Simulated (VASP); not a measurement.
# PbC2 (I4/mmm) in VASP: relaxation of cell and atoms with LDA

Aim: the relaxation of cell and atoms of PbC2 with LDA.

Everything below comes from runs of VASP 6.6.1. Logs are shortened: lines on timing, memory, paths and dates and some standing lists are left out, and cuts for length are marked.

## (1) The cell of the first run

Symmetry: I4/mmm, No. 139, tetragonal system. The conventional cell has a = 3.999 Å, b = 3.999 Å, c = 6.615 Å, α = 90.00°, β = 90.00°, γ = 90.00°. Pb (site symmetry 4/mmm) has 10 C at 2.68 to 2.90 Å within 3.5 Å. Within 1.7 Å of C (site symmetry 4mm) lie 1 C at 1.26 Å.

## (2) Relaxation of cell and atoms, LDA, target pressure 12 GPa, at which the enthalpy is minimised

The input, INCAR:

```
SYSTEM = PbC2
PREC = Accurate ; ENCUT = 600
EDIFF = 1E-6 ; ISMEAR = 0
SIGMA = 0.01 ; LREAL = .FALSE.
LASPH = .TRUE. ; NELM = 100
ALGO = Normal ; ISIF = 3
LWAVE = .FALSE. ; LCHARG = .FALSE.
IBRION = 2 ; NSW = 80
EDIFFG = -0.001 ; PSTRESS = 120.0
```

The input, KPOINTS:

```
Automatic mesh
0
G
  10 10 10
  0 0 0
```

The input, POSCAR:

```
PbC2
1.0
   -1.9996060931      1.9996060931      3.3076046996
    1.9996060931     -1.9996060931      3.3076046996
    1.9996060931      1.9996060931     -3.3076046996
Pb C
1 2
Direct
    0.0000000000      0.0000000000      0.0000000000
    0.5951985598      0.5951985598      0.0000000000
    0.4048014402      0.4048014402      0.0000000000
```

Potentials or basis: VASP PAW LDA potentials, release 64 (Pb_d, C).

Run with:

```sh
$ cat potpaw_LDA.64/Pb_d/POTCAR potpaw_LDA.64/C/POTCAR > POTCAR
$ mpirun -np 1 vasp_std > vasp.out
```

OUTCAR:

```text
SYSTEM = PbC2
   PREC = Accurate
   ENCUT = 600
   EDIFF = 1E-6
   ISMEAR = 0
   LREAL = .FALSE.
   LASPH = .TRUE.
   NELM = 100
   ISIF = 3
   IBRION = 2
   NSW = 80
   EDIFFG = -0.001
   PSTRESS = 120.0

 ion  position               nearest neighbor table
   1  0.000  0.000  0.000-   2 2.68   3 2.68   2 2.90   3 2.90   2 2.90   3 2.90   2 2.90   3 2.90
                             3 2.90   2 2.90
   2  0.595  0.595  0.000-   3 1.26   1 2.68   1 2.90   1 2.90   1 2.90   1 2.90
   3  0.405  0.405  0.000-   2 1.26   1 2.68   1 2.90   1 2.90   1 2.90   1 2.90

  LATTYP: Found a body centered tetragonal cell.
 ALAT       =     3.9992121862
 C/A-ratio  =     1.6541281360

  Lattice vectors:

 A1 = (  -1.9996060931,   1.9996060931,   3.3076046996)
 A2 = (   1.9996060931,  -1.9996060931,   3.3076046996)
 A3 = (   1.9996060931,   1.9996060931,  -3.3076046996)

Analysis of symmetry for initial positions (statically):
=====================================================================
 Subroutine PRICEL returns:
 Original cell was already a primitive cell.

 Routine SETGRP: Setting up the symmetry group for a
 body centered tetragonal supercell.

 Subroutine GETGRP returns: Found 16 space group operations
 (whereof 16 operations were pure point group operations)
 out of a pool of 16 trial point group operations.

The static configuration has the point symmetry D_4h.

Analysis of symmetry for dynamics (positions and initial velocities):
=====================================================================
 Subroutine PRICEL returns:
 Original cell was already a primitive cell.

 Routine SETGRP: Setting up the symmetry group for a
 body centered tetragonal supercell.

 Subroutine GETGRP returns: Found 16 space group operations
 (whereof 16 operations were pure point group operations)
 out of a pool of 16 trial point group operations.

The dynamic configuration has the point symmetry D_4h.

 Subroutine INISYM returns: Found 16 space group operations
 (whereof 16 operations are pure point group operations),
 and found     1 'primitive' translations

----------------------------------------------------------------------------------------

                                     Primitive cell

  volume of cell :      52.9008

  direct lattice vectors                    reciprocal lattice vectors
    -1.999606093  1.999606093  3.307604700     0.000000000  0.250049248  0.151166795
     1.999606093 -1.999606093  3.307604700     0.250049248  0.000000000  0.151166795
     1.999606093  1.999606093 -3.307604700     0.250049248  0.250049248  0.000000000

  length of vectors
     4.351677597  4.351677597  4.351677597     0.292191763  0.292191763  0.353623038

  position of ions in fractional coordinates (direct lattice)
     0.000000000  0.000000000  0.000000000
     0.595198560  0.595198560  0.000000000
     0.404801440  0.404801440  0.000000000

  ion indices of the primitive-cell ions
   primitive index   ion index
                 1           1
                 2           2
                 3           3

----------------------------------------------------------------------------------------

 KPOINTS: Automatic mesh

Automatic generation of k-mesh.
 Grid dimensions read from file:
 generate k-points for:   10   10   10

 Generating k-lattice:

  Cartesian coordinates                     Fractional coordinates (reciprocal lattice)
     0.000000000  0.025004925  0.015116679     0.100000000  0.000000000  0.000000000
     0.025004925  0.000000000  0.015116679     0.000000000  0.100000000  0.000000000
     0.025004925  0.025004925  0.000000000     0.000000000  0.000000000  0.100000000

  Length of vectors
     0.029219176  0.029219176  0.035362304

  Shift w.r.t. Gamma in fractional coordinates (k-lattice)
     0.000000000  0.000000000  0.000000000

 Subroutine IBZKPT returns following result:
 ===========================================

 Found    102 irreducible k-points:

 Following reciprocal coordinates:
            Coordinates               Weight
  0.000000  0.000000  0.000000      1.000000
  0.100000 -0.000000  0.000000      8.000000
  0.200000 -0.000000  0.000000      8.000000
  0.300000 -0.000000  0.000000      8.000000
  0.400000 -0.000000  0.000000      8.000000
  0.500000 -0.000000  0.000000      4.000000
[... 16 lines left out ...]
  0.300000  0.300000  0.000000      8.000000
  0.400000  0.300000  0.000000     16.000000
 [... further k-points ...]
   k-points           NKPTS =    102   k-points in BZ     NKDIM =    102   number of bands    NBANDS=     15
   number of dos      NEDOS =    301   number of ions     NIONS =      3
   total plane-waves  NPLWV =  46656
   dimension x,y,z NGX =    36 NGY =   36 NGZ =   36
   dimension x,y,z NGXF=    72 NGYF=   72 NGZF=   72
   ions per type =               1   2
   NGX,Y,Z   is equivalent  to a cutoff of  13.75, 13.75, 13.75 a.u.
   NGXF,Y,Z  is equivalent  to a cutoff of  27.51, 27.51, 27.51 a.u.
 SYSTEM =  PbC2
   PREC   = accura    normal or accurate (medium, high low for compatibility)
   ISTART =      0    job   : 0-new  1-cont  2-samecut
   ICHARG =      2    charge: 1-file 2-atom 10-const
   ISPIN  =      1    spin polarized calculation?
   LNONCOLLINEAR =      F non collinear calculations
   LSORBIT =      F    spin-orbit coupling
   LASPH  =      T    aspherical Exc in radial PAW
   ENCUT  =  600.0 eV  44.10 Ry    6.64 a.u.   8.69  8.69  8.69*2*pi/ulx,y,z
   NELM   =    100;   NELMIN=  2; NELMDL= -5     # of ELM steps
   EDIFF  = 0.1E-05   stopping-criterion for ELM
   LREAL  =      F    real-space projection
   EDIFFG = -.1E-02   stopping-criterion for IOM
   NSW    =     80    number of steps for IOM
   IBRION =      2    ionic relax: 0-MD 1-quasi-New 2-CG
   NFREE  =      1    steps in history (QN), initial steepest desc. (CG)
   ISIF   =      3    stress and relaxation
   ISYM   =      2    0-nonsym 1-usesym 2-fastsym
   POTIM  = 0.5000    time-step for ionic-motion
   TEBEG  =    0.0;   TEEND  =   0.0 temperature during run
   PSTRESS=  120.0 pullay stress
   NELECT =      22.0000    total number of electrons
   NUPDOWN=      -1.0000    fix difference up-down
   EMIN   =  10.00;   EMAX   =-10.00  energy-range for DOS
   EFERMI =   0.00;   METHOD = LEGACY
   ISMEAR =     0;   SIGMA  =   0.01  broadening in eV -4-tet -1-fermi 0-gaus
   EFERMI_NEDOS =   21; number of points for ismear=-14 and -15
   IALGO  =     38    algorithm
   IMIX   =      4    mixing-type and parameters
     AMIX     =   0.40;   BMIX     =  1.00
     AMIX_MAG =   1.60;   BMIX_MAG =  1.00
  volume/ion in A,a.u.               =      17.63       119.00
  Fermi-wavevector in a.u.,A,eV,Ry     =   1.221973  2.309194 20.316460  1.493218
  Thomas-Fermi vector in A             =   2.357136
   LORBIT       =      0    0 simple, 1 ext, 2 COOP (PROOUT), +10 PAW based schemes
   GGA     = CA    functional components
   LHFCALC =     F    Hartree Fock is set to
   AEXX    =    0.0000 exact exchange contribution
   IVDW    =     0    specifies the selected vdW correction
   LEPSILON=     F    determine dielectric tensor
   LRPA    =     F    only Hartree local field effects (RPA)
 conjugate gradient relaxation of ions
 non-spin polarized calculation
 Gauss-broadening in eV      SIGMA  =   0.01
  energy-cutoff  :      600.00
  volume of cell :       52.90
 maximum number of plane-waves:      1788
   NGX = 17   NGY = 17   NGZ = 17

--------------------------------------- Ionic step        1  -------------------------------------------

 number of electron      22.0000002 magnetization

 Free energy of the ion-electron system (eV)
  ---------------------------------------------------
  ext. energy  EPLUGINS =         0.00000000
  ---------------------------------------------------
  free energy    TOTEN  =       -20.32354372 eV

  energy without entropy =      -20.32354372  energy(sigma->0) =      -20.32354372

------------------------ aborting loop because EDIFF is reached ----------------------------------------

  FORCE on cell =-STRESS in cart. coord.  units (eV):
  Direction    XX          YY          ZZ          XY          YZ          ZX
  --------------------------------------------------------------------------------------
  -------------------------------------------------------------------------------------
  Total        0.0255752      0.0255752      0.1226349      0.0000000      0.0000000      0.0000000
  in kB        0.7745819      0.7745819      3.7141742      0.0000000      0.0000000      0.0000000
  external PRESSURE =    -118.2455540 kB  Pullay stress =     120.0000000 kB
[... 96 lines left out ...]
  FREE ENERGIE OF THE ION-ELECTRON SYSTEM (eV)
  ---------------------------------------------------
  free  energy   TOTEN  =       -20.1451427698 eV

  energy  without entropy=      -20.1451427698  energy(sigma->0) =      -20.14514277

  enthalpy is  TOTEN    =       -16.5711563122 eV   P V=        3.5739864576

[... ionic steps 4 to 20 ...]

--------------------------------------- Ionic step       21  -------------------------------------------

 number of electron      22.0000001 magnetization

------------------------ aborting loop because EDIFF is reached ----------------------------------------

  FORCE on cell =-STRESS in cart. coord.  units (eV):
  Direction    XX          YY          ZZ          XY          YZ          ZX
  --------------------------------------------------------------------------------------
  -------------------------------------------------------------------------------------
  Total        3.4609912      3.4609912      3.4839402      0.0000000     -0.0000000      0.0000000
  in kB      120.0317236    120.0317236    120.8276247      0.0000000     -0.0000000      0.0000000
  external PRESSURE =       0.2970239 kB  Pullay stress =     120.0000000 kB
[... 63 lines left out ...]
  enthalpy is  TOTEN    =       -16.6395897766 eV   P V=        3.4599202543

--------------------------------------- Ionic step       23  -------------------------------------------

 number of electron      22.0000001 magnetization

 Free energy of the ion-electron system (eV)
  ---------------------------------------------------
  ext. energy  EPLUGINS =         0.00000000
  ---------------------------------------------------
  free energy    TOTEN  =       -20.09949276 eV

  energy without entropy =      -20.09949276  energy(sigma->0) =      -20.09949276

 E-fermi :   6.4966     XC(G=0): -10.8633

 val. band max:        6.3837728102   @ k =  -0.1000   0.1000   0.1000
 cond. band min:       7.0396493738   @ k =   0.5000   0.5000   0.0000
 fundamental gap:      0.6558765636
 Fermi energy:         6.4965667653

 k-point     1 :       0.0000    0.0000    0.0000
  band No.  band energies     occupation
      1     -10.3836      2.00000
      2     -10.3648      2.00000
      3     -10.2756      2.00000
      4     -10.2265      2.00000
      5     -10.2265      2.00000
      6      -9.2967      2.00000
      7      -1.9261      2.00000
      8       1.8725      2.00000
      9       2.5817      2.00000
     10       2.5817      2.00000
     11       6.1231      2.00000
     12       9.0967      0.00000
     13       9.0967      0.00000
     14       9.7087      0.00000
     15      12.6354      0.00000
[... 397 lines left out ...]
 k-point    24 :       0.4000    0.3000    0.0000
  band No.  band energies     occupation
      1     -10.6598      2.00000
      2     -10.2596      2.00000
      3     -10.2476      2.00000
      4     -10.2068      2.00000
      5     -10.1883      2.00000
      6      -7.8859      2.00000
      7      -2.5396      2.00000
      8       0.4274      2.00000
      9       1.0668      2.00000
     10       2.4150      2.00000
     11       4.5521      2.00000
     12       8.1308      0.00000
     13       9.7524      0.00000
     14      10.1280      0.00000
     15      11.9933      0.00000

 [... further k-points ...]
[... 5 lines left out ...]
  --------------------------------------------------------------------------------------
  -------------------------------------------------------------------------------------
  Total        3.4595011      3.4595011      3.4586039      0.0000000      0.0000000      0.0000000
  in kB      119.9860628    119.9860628    119.9549437      0.0000000      0.0000000      0.0000000
  external PRESSURE =      -0.0243103 kB  Pullay stress =     120.0000000 kB
[... 18 lines left out ...]
  FREE ENERGIE OF THE ION-ELECTRON SYSTEM (eV)
  ---------------------------------------------------
  free  energy   TOTEN  =       -20.0994927642 eV

  energy  without entropy=      -20.0994927642  energy(sigma->0) =      -20.09949276

  enthalpy is  TOTEN    =       -16.6395897999 eV   P V=        3.4599029643

 reached required accuracy - stopping structural energy minimisation
```

It took 36 min on 1 thread of Intel Xeon 8259CL, shared host; peak memory 0.22 GiB.

Results:

```
Free energy                                                : -20.0995 eV
Relaxed volume                                             : 15.40 Å³/atom
Relaxed cell                                               : a = 4.181 Å, b = 4.181 Å, c = 4.181 Å, α = 125.99°, β = 125.99°, γ = 79.91°
Space group after relaxing (to 0.1 Å)                      : I4/mmm (No. 139)
Energy change on relaxing (the run minimises the enthalpy) : +74.7 meV/atom
Ionic steps                                                : 23
Pressure after relaxing                                    : 12.0 GPa
Band gap on the k mesh                                     : 0.66 eV (least direct gap 1.34 eV)
```

Step by step:
```tsv
step	energy change (eV)	largest force (eV/Å)	pressure (GPa)	volume (Å³)
1	0.0000	0.0827	0.18	52.90
2	0.6635	5.6887	27.54	43.55
3	0.1784	2.8310	12.25	47.72
4	0.4458	2.8292	13.41	44.39
5	0.2288	0.0466	12.30	46.17
6	0.2311	0.0995	12.30	46.14
7	0.2245	0.1082	12.05	46.21
8	0.2146	0.1270	11.49	46.33
9	0.2166	0.1228	11.60	46.30
10	0.2219	0.2661	12.22	46.23
11	0.2183	0.0180	11.85	46.27
12	0.2207	0.0072	11.88	46.24
13	0.2272	0.0187	12.05	46.15
14	0.2246	0.0112	12.03	46.19
15	0.2219	0.0000	11.96	46.22
16	0.2231	0.0036	11.95	46.21
17	0.2239	0.0069	11.98	46.20
18	0.2240	0.0078	11.97	46.20
19	0.2243	0.0085	11.99	46.19
20	0.2241	0.0092	12.01	46.19
21	0.2239	0.0238	12.03	46.20
22	0.2240	0.0027	12.00	46.20
23	0.2241	0.0005	12.00	46.19
```

Final structure:
```
Pb C
1.0
    -1.89838    1.89838    3.20455
     1.89838   -1.89838    3.20455
     1.89838    1.89838   -3.20455
Pb C
1 2
Direct
  0.00000 0.00000 0.00000
  0.59786 0.59786 0.00000
  0.40214 0.40214 0.00000
```

Caveat: the cell is relaxed towards a set pressure, so the run minimises the enthalpy, not the energy; spin-orbit coupling is left out, which moves the levels of the heavy elements.
